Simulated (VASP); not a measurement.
# Si2As3 (P-3m1) in VASP: a series of runs

The runs below take Si2As3 through single point, with PBE.

Program: VASP 6.6.1. These are calculated values, not measurements. Logs are shortened: lines on timing, memory, paths and dates and some standing lists are left out, and cuts for length are marked.

## 1. The cell of the first run

Symmetry: P-3m1, No. 164, trigonal system. The conventional cell has a = 3.680 Å, b = 3.680 Å, c = 22.716 Å, α = 90.00°, β = 90.00°, γ = 120.00°. Si (site symmetry 3m) has 1 Si at 2.36 Å and 3 As at 2.40 Å within 3.1 Å. Within 3.1 Å of Si (site symmetry 3m) lie 1 Si at 2.36 Å and 3 As at 2.40 Å. As (site symmetry 3m) has 3 As at 2.53 Å within 3.3 Å. Within 3.2 Å of As (site symmetry 3m) lie 3 Si at 2.40 Å. Within 3.2 Å of As (site symmetry 3m) lie 3 Si at 2.40 Å.

## 2. Single point, PBE

Input file INCAR:

```
SYSTEM = Si2As3
ALGO     = Normal         ! electronic algorithm
EDIFF    = 1E-6           ! SCF threshold, eV
ENCUT    = 510            ! plane-wave cutoff, eV
GGA      = PE             ! functional
GGA_COMPAT= .FALSE.      
ISIF     = 2              ! what is computed and relaxed
ISMEAR   = 0              ! smearing method
LASPH    = .TRUE.         ! aspherical terms in the spheres
LCHARG   = .FALSE.        ! write CHGCAR
LREAL    = .FALSE.        ! projectors in reciprocal space
LWAVE    = .FALSE.        ! write WAVECAR
NBANDS   = 64             ! bands
NELM     = 120            ! most SCF steps
PREC     = Accurate       ! precision mode
SIGMA    = 0.02           ! smearing width, eV
```

Input file KPOINTS:

```
k-points
0
G
  12 12 2
  0 0 0
```

Input file POSCAR:

```
Si2As3
1.0
    3.6799074985      0.0000000000      0.0000000000
   -1.8399537493      3.1868933773      0.0000000000
    0.0000000000      0.0000000000     22.7164311703
Si As
4 6
Direct
    0.0000000000      0.0000000000      0.7462876035
    0.0000000000      0.0000000000      0.6422240347
    0.0000000000      0.0000000000      0.2537123965
    0.0000000000      0.0000000000      0.3577759653
    0.3333333333      0.6666666667      0.0301895145
    0.6666666667      0.3333333333      0.9698104855
    0.3333333333      0.6666666667      0.7949871954
    0.3333333333      0.6666666667      0.5935359092
    0.6666666667      0.3333333333      0.2050128046
    0.6666666667      0.3333333333      0.4064640908
```

Potentials or basis: VASP PAW PBE potentials, release 64 (Si, As_d).

Command:

```sh
> cat potpaw_PBE.64/Si/POTCAR potpaw_PBE.64/As_d/POTCAR > POTCAR
> mpirun -np 1 vasp_std > vasp.out
```

OUTCAR:

```text
SYSTEM = Si2As3
   EDIFF = 1E-6
   ENCUT = 510
   GGA = PE
   ISIF = 2
   ISMEAR = 0
   LASPH = .TRUE.
   LREAL = .FALSE.
   NELM = 120
   PREC = Accurate

 ion  position               nearest neighbor table
   1  0.000  0.000  0.746-   2 2.36   7 2.40   7 2.40   7 2.40
   2  0.000  0.000  0.642-   1 2.36   8 2.40   8 2.40   8 2.40
   3  0.000  0.000  0.254-   4 2.36   9 2.40   9 2.40   9 2.40
   4  0.000  0.000  0.358-   3 2.36  10 2.40  10 2.40  10 2.40
   5  0.333  0.667  0.030-   6 2.53   6 2.53   6 2.53
   6  0.667  0.333  0.970-   5 2.53   5 2.53   5 2.53
   7  0.333  0.667  0.795-   1 2.40   1 2.40   1 2.40
   8  0.333  0.667  0.594-   2 2.40   2 2.40   2 2.40
   9  0.667  0.333  0.205-   3 2.40   3 2.40   3 2.40
  10  0.667  0.333  0.406-   4 2.40   4 2.40   4 2.40

  LATTYP: Found a hexagonal cell.
 ALAT       =     3.6799074985
 C/A-ratio  =     6.1730984215

  Lattice vectors:

 A1 = (   3.6799074985,   0.0000000000,   0.0000000000)
 A2 = (  -1.8399537493,   3.1868933773,   0.0000000000)
 A3 = (   0.0000000000,   0.0000000000,  22.7164311703)

Analysis of symmetry for initial positions (statically):
=====================================================================
 Subroutine PRICEL returns:
 Original cell was already a primitive cell.

 Routine SETGRP: Setting up the symmetry group for a
 hexagonal supercell.

 Subroutine GETGRP returns: Found 12 space group operations
 (whereof 12 operations were pure point group operations)
 out of a pool of 24 trial point group operations.

The static configuration has the point symmetry D_3d.

Analysis of symmetry for dynamics (positions and initial velocities):
=====================================================================
 Subroutine PRICEL returns:
 Original cell was already a primitive cell.

 Routine SETGRP: Setting up the symmetry group for a
 hexagonal supercell.

 Subroutine GETGRP returns: Found 12 space group operations
 (whereof 12 operations were pure point group operations)
 out of a pool of 24 trial point group operations.

The dynamic configuration has the point symmetry D_3d.

 Subroutine INISYM returns: Found 12 space group operations
 (whereof 12 operations are pure point group operations),
 and found     1 'primitive' translations

----------------------------------------------------------------------------------------

                                     Primitive cell

  volume of cell :     266.4063

  direct lattice vectors                    reciprocal lattice vectors
     3.679907498  0.000000000  0.000000000     0.271745961  0.156892604  0.000000000
    -1.839953749  3.186893377  0.000000000     0.000000000  0.313785208  0.000000000
     0.000000000  0.000000000 22.716431170     0.000000000  0.000000000  0.044020999

  length of vectors
     3.679907498  3.679907499 22.716431170     0.313785208  0.313785208  0.044020999

  position of ions in fractional coordinates (direct lattice)
     0.000000000  0.000000000  0.746287604
     0.000000000  0.000000000  0.642224035
     0.000000000  0.000000000  0.253712396
     0.000000000  0.000000000  0.357775965
     0.333333333  0.666666667  0.030189515
     0.666666667  0.333333333  0.969810485
     0.333333333  0.666666667  0.794987195
     0.333333333  0.666666667  0.593535909
     0.666666667  0.333333333  0.205012805
     0.666666667  0.333333333  0.406464091

  ion indices of the primitive-cell ions
   primitive index   ion index
                 1           1
                 2           2
                 3           3
                 4           4
                 5           5
                 6           6
                 7           7
                 8           8
                 9           9
                10          10

----------------------------------------------------------------------------------------

 KPOINTS: k-points

Automatic generation of k-mesh.
 Grid dimensions read from file:
 generate k-points for:   12   12    2

 Generating k-lattice:

  Cartesian coordinates                     Fractional coordinates (reciprocal lattice)
     0.022645497  0.013074384  0.000000000     0.083333333  0.000000000  0.000000000
     0.000000000  0.026148767  0.000000000     0.000000000  0.083333333  0.000000000
     0.000000000  0.000000000  0.022010500     0.000000000  0.000000000  0.500000000

  Length of vectors
     0.026148767  0.026148767  0.022010500

  Shift w.r.t. Gamma in fractional coordinates (k-lattice)
     0.000000000  0.000000000  0.000000000

 Subroutine IBZKPT returns following result:
 ===========================================

 Found     38 irreducible k-points:

 Following reciprocal coordinates:
            Coordinates               Weight
  0.000000  0.000000  0.000000      1.000000
  0.083333 -0.000000  0.000000      6.000000
  0.166667 -0.000000  0.000000      6.000000
  0.250000  0.000000  0.000000      6.000000
  0.333333  0.000000  0.000000      6.000000
  0.416667 -0.000000  0.000000      6.000000
[... 16 lines left out ...]
  0.250000  0.000000  0.500000      6.000000
  0.333333  0.000000  0.500000      6.000000
 [... further k-points ...]
   k-points           NKPTS =     38   k-points in BZ     NKDIM =     38   number of bands    NBANDS=     64
   number of dos      NEDOS =    301   number of ions     NIONS =     10
   total plane-waves  NPLWV = 131712
   dimension x,y,z NGX =    28 NGY =   28 NGZ =  168
   dimension x,y,z NGXF=    56 NGYF=   56 NGZF=  336
   ions per type =               4   6
   NGX,Y,Z   is equivalent  to a cutoff of  12.65, 12.65, 12.29 a.u.
   NGXF,Y,Z  is equivalent  to a cutoff of  25.30, 25.30, 24.59 a.u.
 SYSTEM =  Si2As3
   PREC   = accura    normal or accurate (medium, high low for compatibility)
   ISTART =      0    job   : 0-new  1-cont  2-samecut
   ICHARG =      2    charge: 1-file 2-atom 10-const
   ISPIN  =      1    spin polarized calculation?
   LNONCOLLINEAR =      F non collinear calculations
   LSORBIT =      F    spin-orbit coupling
   LASPH  =      T    aspherical Exc in radial PAW
   ENCUT  =  510.0 eV  37.48 Ry    6.12 a.u.   6.78  6.78 41.83*2*pi/ulx,y,z
   NELM   =    120;   NELMIN=  2; NELMDL= -5     # of ELM steps
   EDIFF  = 0.1E-05   stopping-criterion for ELM
   LREAL  =      F    real-space projection
   EDIFFG = 0.1E-04   stopping-criterion for IOM
   NSW    =      0    number of steps for IOM
   IBRION =     -1    ionic relax: 0-MD 1-quasi-New 2-CG
   NFREE  =      0    steps in history (QN), initial steepest desc. (CG)
   ISIF   =      2    stress and relaxation
   ISYM   =      2    0-nonsym 1-usesym 2-fastsym
   POTIM  = 0.5000    time-step for ionic-motion
   TEBEG  =    0.0;   TEEND  =   0.0 temperature during run
   PSTRESS=    0.0 pullay stress
   NELECT =     106.0000    total number of electrons
   NUPDOWN=      -1.0000    fix difference up-down
   EMIN   =  10.00;   EMAX   =-10.00  energy-range for DOS
   EFERMI =   0.00;   METHOD = LEGACY
   ISMEAR =     0;   SIGMA  =   0.02  broadening in eV -4-tet -1-fermi 0-gaus
   EFERMI_NEDOS =   21; number of points for ismear=-14 and -15
   IALGO  =     38    algorithm
   IMIX   =      4    mixing-type and parameters
     AMIX     =   0.40;   BMIX     =  1.00
     AMIX_MAG =   1.60;   BMIX_MAG =  1.00
  volume/ion in A,a.u.               =      26.64       179.78
  Fermi-wavevector in a.u.,A,eV,Ry     =   1.204098  2.275416 19.726443  1.449853
  Thomas-Fermi vector in A             =   2.339833
   LORBIT       =      0    0 simple, 1 ext, 2 COOP (PROOUT), +10 PAW based schemes
   GGA     = PE    functional components
   LHFCALC =     F    Hartree Fock is set to
   AEXX    =    0.0000 exact exchange contribution
   IVDW    =     0    specifies the selected vdW correction
   LEPSILON=     F    determine dielectric tensor
   LRPA    =     F    only Hartree local field effects (RPA)
 non-spin polarized calculation
 Gauss-broadening in eV      SIGMA  =   0.02
  energy-cutoff  :      510.00
  volume of cell :      266.41
 maximum number of plane-waves:      7007
 NGX is ok and might be reduce to    28
   NGX = 13   NGY = 13   NGZ = 83

 number of electron     105.9999999 magnetization

 Free energy of the ion-electron system (eV)
  ---------------------------------------------------
  ext. energy  EPLUGINS =         0.00000000
  ---------------------------------------------------
  free energy    TOTEN  =       -50.40894726 eV

  energy without entropy =      -50.40894726  energy(sigma->0) =      -50.40894726

 E-fermi :   2.3587     XC(G=0):  -8.7359

 val. band max:        2.2125033389   @ k =   0.0000   0.0000   0.5000
 cond. band min:       3.2060754921   @ k =   0.3333   0.0000   0.0000
 fundamental gap:      0.9935721532
 Fermi energy:         2.3586624657

 k-point     1 :       0.0000    0.0000    0.0000
  band No.  band energies     occupation
      1     -33.2717      2.00000
      2     -33.2717      2.00000
      3     -33.2376      2.00000
      4     -33.2376      2.00000
      5     -33.1840      2.00000
      6     -33.1691      2.00000
[... 56 lines left out ...]
     63       5.1733      0.00000
     64       5.1733      0.00000

 k-point     2 :       0.0833   -0.0000    0.0000
  band No.  band energies     occupation
      1     -33.2716      2.00000
      2     -33.2700      2.00000
      3     -33.2370      2.00000
      4     -33.2361      2.00000
      5     -33.1844      2.00000
      6     -33.1700      2.00000
[... 56 lines left out ...]
     63       5.2088      0.00000
     64       5.3738      0.00000

 k-point     3 :       0.1667   -0.0000    0.0000
  band No.  band energies     occupation
      1     -33.2715      2.00000
      2     -33.2653      2.00000
      3     -33.2351      2.00000
      4     -33.2319      2.00000
      5     -33.1852      2.00000
      6     -33.1729      2.00000
[... 1396 lines left out ...]
     63       6.1211      0.00000
     64       6.3314      0.00000

 k-point    24 :       0.3333    0.0000    0.5000
  band No.  band energies     occupation
      1     -33.2707      2.00000
      2     -33.2526      2.00000
      3     -33.2248      2.00000
      4     -33.2182      2.00000
      5     -33.1884      2.00000
      6     -33.1832      2.00000
[... 56 lines left out ...]
     63       6.0184      0.00000
     64       6.0637      0.00000

 [... further k-points ...]

------------------------ aborting loop because EDIFF is reached ----------------------------------------

  FORCE on cell =-STRESS in cart. coord.  units (eV):
  Direction    XX          YY          ZZ          XY          YZ          ZX
  --------------------------------------------------------------------------------------
  -------------------------------------------------------------------------------------
  Total       -0.0862248     -0.0862248     -0.0325208      0.0000000      0.0000000      0.0000000
  in kB       -0.5185591     -0.5185591     -0.1955813      0.0000000      0.0000000      0.0000000
  external PRESSURE =      -0.4108999 kB  Pullay stress =       0.0000000 kB

 VOLUME and BASIS-vectors are now :
 -----------------------------------------------------------------------------
  energy-cutoff  :      510.00
  volume of cell :      266.41
      direct lattice vectors                 reciprocal lattice vectors
     3.679907498  0.000000000  0.000000000     0.271745961  0.156892604  0.000000000
    -1.839953749  3.186893377  0.000000000     0.000000000  0.313785208  0.000000000
     0.000000000  0.000000000 22.716431170     0.000000000  0.000000000  0.044020999

 POSITION                                       TOTAL-FORCE (eV/Angst)
 -----------------------------------------------------------------------------------
      0.00000      0.00000     16.95299        -0.000000      0.000000      0.003582
      0.00000      0.00000     14.58904        -0.000000      0.000000     -0.003793
      0.00000      0.00000      5.76344        -0.000000      0.000000     -0.003582
      0.00000      0.00000      8.12739        -0.000000      0.000000      0.003793
     -0.00000      2.12460      0.68580        -0.000000      0.000000      0.024593
      1.83995      1.06230     22.03063         0.000000     -0.000000     -0.024593
     -0.00000      2.12460     18.05927        -0.000000     -0.000000     -0.003721
     -0.00000      2.12460     13.48302        -0.000000      0.000000      0.005332
      1.83995      1.06230      4.65716         0.000000      0.000000      0.003721
      1.83995      1.06230      9.23341         0.000000     -0.000000     -0.005332
 -----------------------------------------------------------------------------------
    total drift:                                0.000000     -0.000000      0.000000

  FREE ENERGIE OF THE ION-ELECTRON SYSTEM (eV)
  ---------------------------------------------------
  free  energy   TOTEN  =       -50.4089472615 eV

  energy  without entropy=      -50.4089472615  energy(sigma->0) =      -50.40894726
```

Run time: 8.7 min. Hardware: 1 thread of AMD EPYC 7R13 (Zen 3), shared host; peak memory 0.6 GiB.

Results:

* Free energy: -50.4089 eV
* Pressure: 0.0 GPa
* Largest force: 0.025 eV/Å
* Band gap on the k mesh: 0.99 eV (least direct gap 1.27 eV)

Forces in eV/Å, atoms in the order of the input:
```
Si   0.000  0.000  0.004
Si   0.000  0.000 -0.004
Si   0.000  0.000 -0.004
Si   0.000  0.000  0.004
As   0.000  0.000  0.025
As   0.000  0.000 -0.025
As   0.000  0.000 -0.004
As   0.000  0.000  0.005
As   0.000  0.000  0.004
As   0.000  0.000 -0.005
```

Caveat: this functional lacks dispersion, which binds layers or chains, so the pressure and a relaxed spacing across them are unreliable. A k mesh can miss the band edges.

## 3. Single point, PBE

Input file INCAR:

```
PREC = Accurate
ENCUT = 500
EDIFF = 1E-6
ISMEAR = 0
SIGMA = 0.2
LREAL = False
LASPH = True
NELM = 120
ALGO = Normal
ISIF = 2
LWAVE = False
LCHARG = True
GGA = PE
LELF = True
LVHAR = True
NBANDS = 20
GGA_COMPAT = False
```

Input file KPOINTS:

```
Automatic mesh
0
Gamma
  4 4 3
```

Input file POSCAR:

```
Si2As3
1.0
    4.5629166033      0.0000000030      0.0000000000
   -2.2814583042      3.9516016923      0.0000000000
    0.0000000000      0.0000000000      5.2725412081
Si As
2 3
Direct
    0.6666666667      0.3333333333      0.7686542975
    0.3333333333      0.6666666667      0.2313457025
    0.6666666667      0.3333333333      0.2677397011
    0.3333333333      0.6666666667      0.7322602989
    0.0000000000      0.0000000000      0.0000000000
```

Potentials or basis: VASP PAW PBE potentials, release 64 (Si, As).

Command:

```sh
> cat potpaw_PBE.64/Si/POTCAR potpaw_PBE.64/As/POTCAR > POTCAR
> mpirun -np 1 vasp_std > vasp.out
```

It took 12 s on 1 thread of Intel Xeon (Emerald Rapids), shared host; peak memory 0.21 GiB.

The run converged. Its results:

```yaml
Free_energy: -22.9087 eV
Pressure: 0.4 GPa
Largest_force: 0.007 eV/Å
Band_gap_on_the_k_mesh: zero (an odd number of electrons rules out a gap without spin polarisation)
```

Forces on the atoms (eV/Å):
```
Si   0.000  0.000 -0.007
Si   0.000  0.000  0.007
As   0.000  0.000 -0.002
As   0.000  0.000  0.002
As   0.000  0.000  0.000
```

Stress tensor (GPa, compression positive):
```
0.43 0.00 0.00
0.00 0.43 0.00
0.00 0.00 0.20
```

Levels at points of the mesh, in eV from the Fermi level:
```tsv
k point	band 10	band 11	band 12	band 13	band 14	band 15
(0.00, 0.00, 0.00)	-2.25	-1.90	-1.36	-1.36	0.38	2.09
(0.50, 0.00, 0.00)	-2.07	-0.98	0.00	1.36	2.97	3.34
```

Caveat: the k points lie up to 0.40 Å⁻¹ apart, too coarse for converged energies and pressures of a metal; an odd number of electrons without spin polarisation forces a metal; a magnetic or distorted state may lie lower.

The gap in the log of VASP goes by the Fermi energy; the results here count the filled bands.